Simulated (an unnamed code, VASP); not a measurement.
## WSe in VASP and in the unnamed code

The input POSCAR:

```
WSe
1.0
    3.0994713094      0.0000000000      0.0000000000
    0.0000000000      3.0994713094      0.0000000000
    0.0000000000      0.0000000000      3.0994713094
W Se
1 1
Direct
    0.0000000000      0.0000000000      0.0000000000
    0.5000000000      0.5000000000      0.5000000000
```

The input INCAR.step1:

```
PREC = Accurate ; ENCUT = 600
ISMEAR = 0 ; SIGMA = 0.1
LREAL = F ; LASPH = T
NELM = 150 ; ISPIN = 2
MAGMOM = 1.83 -0.3 ; LMAXMIX = 4
LDAU = T ; LDAUTYPE = 2
LDAUL = 2 -1 ; LDAUU = 6.2 0
LDAUJ = 0 0 ; GGA = PE
ALGO = Normal ; EDIFF = 1E-4
LWAVE = T ; LCHARG = F
```

The input INCAR.step2:

```
PREC = Accurate ; ENCUT = 600
EDIFF = 1E-7 ; ISMEAR = 0
SIGMA = 0.1 ; LREAL = F
LASPH = T ; NELM = 150
ALGO = Normal ; ISIF = 3
LWAVE = F ; LCHARG = F
ISPIN = 2 ; MAGMOM = 1.83 -0.3
LORBIT = 11 ; LMAXMIX = 4
LDAU = T ; LDAUTYPE = 2
LDAUL = 2 -1 ; LDAUU = 6.2 0
LDAUJ = 0 0 ; LDAUPRINT = 1
METAGGA = R2SCAN ; LMIXTAU = T
IBRION = 2 ; NSW = 100
EDIFFG = -0.05 ; ISTART = 1
```

File KPOINTS:

```
Automatic mesh
0
Gamma
  6 6 6
```

Input for the unnamed code:

```yaml
crystal:
  lattice:
    - [3.0994713094, 0.0, 0.0]
    - [0.0, 3.0994713094, 0.0]
    - [0.0, 0.0, 3.0994713094]
  atoms:
    - { symbol: W, position: [0.0, 0.0, 0.0], spin: 1.83 }
    - { symbol: Se, position: [0.5, 0.5, 0.5], spin: -0.3 }
basis:
  ecutwfc: 500
kpoints:
  mp_grid: { grid: [6, 6, 6] }
hamiltonian:
  xc: r2scan
  hubbard: { sites: [{ species: W, l: d, u_eff: 6.2 }] }
scf:
  occupations: { method: gaussian, width: 0.1 }
output:
  forces: true
  stress: true
  eigenvalues: true
  populations: true
magnetization:
  spin_polarized: true
relax:
  adjacent_minimum: "off"
  f_tol: 0.05
  max_steps: 80
  cell: { stress_tol: 0.5 }
```

Alike in both runs: task relaxation of cell and atoms; functional r2SCAN; k mesh 6 × 6 × 6; occupations gaussian, width 0.1 eV; collinear spin; Hubbard terms W d U = 6.2 eV.

```csv
,VASP,unnamed code
version,VASP 6.6.1,unnamed code
potentials or method,"VASP PAW PBE potentials, release 64 (W_sv, Se), cutoff 600 eV","scalar-relativistic, plane waves, PAW"
valence electrons in the cell,20,30
```

```tsv
	VASP	unnamed code	unnamed code less VASP
gap on the k mesh at the Fermi level, each at its own relaxed structure (eV)	none	none	-
net moment per atom (μB)	1.02	1.05	+0.024
size of the moment on the site where the two differ most (μB)	0.23	0.39	+0.162
relaxed volume (Å³/atom)	17.60	17.66	+0.057
relaxed cell length with the largest relative difference (Å)	3.277	3.281	+0.0035
```

VASP's potentials were made for PBE, not for r2SCAN. Site moments also hang on the region over which each program counts them. The programs project onto different local orbitals, so the same U acts differently, and such runs can settle in different states. A gap of «none» marks a metal or a gap that the smearing closes. VASP's potentials hold 20 valence electrons a cell and the unnamed code's 30, so a difference there can come from the potentials and not from the codes. The unnamed code's warnings: filled band counts differ across k points.

Neither program's run includes spin-orbit coupling. Noted on VASP's run: the volume moved by over 15 %.

Run times:

- unnamed code: 61 s of wall time on 1 thread of an Intel Xeon at 2.5 GHz (Skylake/Cascade Lake), started by `dft run input.yaml --threads 1 --pin off --max-ram 2560MiB --backend cpu --events-out ev --progress --plain --runs-dir out`.

Each run was timed once on a shared host, so it is rough. The unnamed code's time covers its whole relaxation, of 5 steps. The unnamed code was a development build. These times show the scale of the cost.
